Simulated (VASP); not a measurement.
A run of VASP 6.6.1 is set up as follows.

Contents of INCAR:

```
SYSTEM = Si2W
  PREC = Accurate
  ENCUT = 500
  EDIFF = 1E-6
  ISMEAR = -1
  SIGMA = 0.1
  LREAL = .False.
  LASPH = .True.
  NELM = 120
  ALGO = Normal
  ISIF = 2
  LWAVE = .False.
  LCHARG = .False.
  NBANDS = 18
  GGA_COMPAT = .False.
```

File KPOINTS:

```
Automatic mesh
0
Gamma
  13 13 13
  0 0 0
```

File POSCAR:

```
Si2W
1.0
   -1.6069000000      1.6069000000      3.9149500000
    1.6069000000     -1.6069000000      3.9149500000
    1.6069000000      1.6069000000     -3.9149500000
Si W
2 1
Direct
    0.3347000000      0.3347000000      0.0000000000
    0.6653000000      0.6653000000      0.0000000000
    0.0000000000      0.0000000000      0.0000000000
```

Potentials or basis: VASP PAW LDA potentials, release 64 (Si, W_sv).

Launch:

```bash
$ cat potpaw_LDA.64/Si/POTCAR potpaw_LDA.64/W_sv/POTCAR > POTCAR
$ mpirun -np 1 vasp_std > vasp.out
```

Task: Predict the largest force.

Result: 0.044 eV/Å.

Task: What does it give for the pressure?

Result: -5.0 GPa.

Task: What does it give for the band gap on the k mesh?

Result: Zero (bands 11 and 12 overlap by 1.19 eV).

Forces in eV/Å, atoms in the order of the input:
```
Si   0.000  0.000  0.044
Si   0.000  0.000 -0.044
W    0.000  0.000  0.000
```

Caveat: the cell stands under tension; spin-orbit coupling is left out, which moves the levels of the heavy elements.

The LDA single point behind this (3 atoms in its input) needed 4.3 min (wall time) on one MPI rank of Intel Xeon 8481C. The host was shared, so the time is rough.
